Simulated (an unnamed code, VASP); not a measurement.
One calculation of YZnC4N4, two programs

```
CELL_PARAMETERS angstrom
6.10086 0.00000 0.00000
0.00000 6.10086 0.00000
0.00000 0.00000 6.10086
ATOMIC_POSITIONS crystal
Y 0.00000 0.00000 0.00000
Zn 0.50000 0.50000 0.50000
C 0.19930 0.19930 0.19930
C 0.19930 0.80070 0.80070
C 0.80070 0.19930 0.80070
C 0.80070 0.80070 0.19930
N 0.31002 0.31002 0.31002
N 0.31002 0.68998 0.68998
N 0.68998 0.31002 0.68998
N 0.68998 0.68998 0.31002
```

Alike in both runs: task relaxation of cell and atoms; functional PBE; k mesh 4 × 4 × 4; occupations gaussian, width 0.1 eV; no spin polarisation.

|  | VASP | unnamed code |
| --- | --- | --- |
| version | VASP 6.6.1 | unnamed code |
| potentials or method | VASP PAW PBE potentials, release 64 (Y_sv, Zn, C, N), cutoff 600 eV | scalar-relativistic, plane waves, PAW |
| valence electrons in the cell | 59 | 59 |

The unnamed code gave:

```
gap on the k mesh at the Fermi level, each at its own relaxed structure (eV) : none
relaxed volume (Å³/atom)                                                     : 26.22
relaxed cell length with the largest relative difference (Å)                 : 6.400
```

**Question.** Which values does VASP return?

**Answer.** gap on the k mesh at the Fermi level, each at its own relaxed structure (eV): none; relaxed volume (Å³/atom): 26.22; relaxed cell length with the largest relative difference (Å): 6.401.

A gap of «none» marks a metal or a gap that the smearing closes.

Noted on VASP's run: the standard files for N, O and F lose accuracy on very short bonds; the volume moved by over 15 %.

How long it took:

|  | VASP | unnamed code |
| --- | --- | --- |
| wall time | not given | 42 s |
| run on | 1 core | 1 thread |
| processor | AMD EPYC 9R45 (Zen 5) | Intel Xeon 6975P-C (Granite Rapids) |
| launch command | `mpirun -np 1 vasp_std > vasp.out` | `dft run input.yaml --threads 1 --pin off --max-ram 2560MiB --backend cpu --events-out ev --progress --plain --runs-dir out` |

Each run was timed once on a host shared with other jobs, which can slow it. The unnamed code's time covers its whole relaxation, of 6 steps. The unnamed code was a development build. These times show the scale of the cost.
